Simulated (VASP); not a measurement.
A run of VASP 6.6.1 is set up as follows.

File INCAR:

```
PREC     = Accurate       # precision mode
ENCUT    = 520            # plane-wave cutoff, eV
EDIFF    = 1E-7           # SCF threshold, eV
ISMEAR   = 0              # smearing method
SIGMA    = 0.15           # smearing width, eV
LREAL    = F              # projectors in reciprocal space
LASPH    = T              # aspherical terms in the spheres
NELM     = 100            # most SCF steps
ALGO     = Normal         # electronic algorithm
ISIF     = 2              # what is computed and relaxed
LWAVE    = F              # write WAVECAR
LCHARG   = F              # write CHGCAR
GGA      = PE             # functional
NBANDS   = 26             # bands
```

File KPOINTS:

```
regular mesh
0
Gamma
  10 10 8
```

The input POSCAR:

```
HgTe
1.0
    2.9664296394     -3.4783879297      0.0000000000
    2.9664296394      3.4783879297      0.0000000000
    0.0000000000      0.0000000000      5.8781768394
Hg Te
2 2
Direct
    0.3319444959      0.6680555041      0.7500000000
    0.6680555041      0.3319444959      0.2500000000
    0.7672461157      0.1850799552      0.7500000000
    0.2257371099      0.7265889610      0.2500000000
```

Potentials or basis: VASP PAW PBE potentials, release 64 (Hg, Te).

The run is started by

```console
$ cat potpaw_PBE.64/Hg/POTCAR potpaw_PBE.64/Te/POTCAR > POTCAR
$ mpirun -np 1 vasp_std > vasp.out
```

Task: What does it give for the largest force?

Result: 0.469 eV/Å.

Task: Estimate the band gap on the k mesh.

Result: Zero (band 18 reaches 4.24 eV, above the bottom of band 19 at 2.13 eV).

Task: What does it give for the pressure?

Result: 0.6 GPa.

Stress tensor (GPa, compression positive):
```
 1.33 -0.12  0.00
-0.12  0.40  0.00
 0.00  0.00  0.16
```

Caveat: the cell differs from its parent crystal (all Te atoms moved -0.200 Å, as atom 3 along Cartesian [1 1 0]); spin-orbit coupling is left out, which moves the levels of the heavy elements.

Time and hardware: the PBE single point behind this (4 atoms in its input) took 8.5 min of wall time on one MPI rank of Intel Xeon Platinum 8488C (Sapphire Rapids). The host was shared with other jobs.
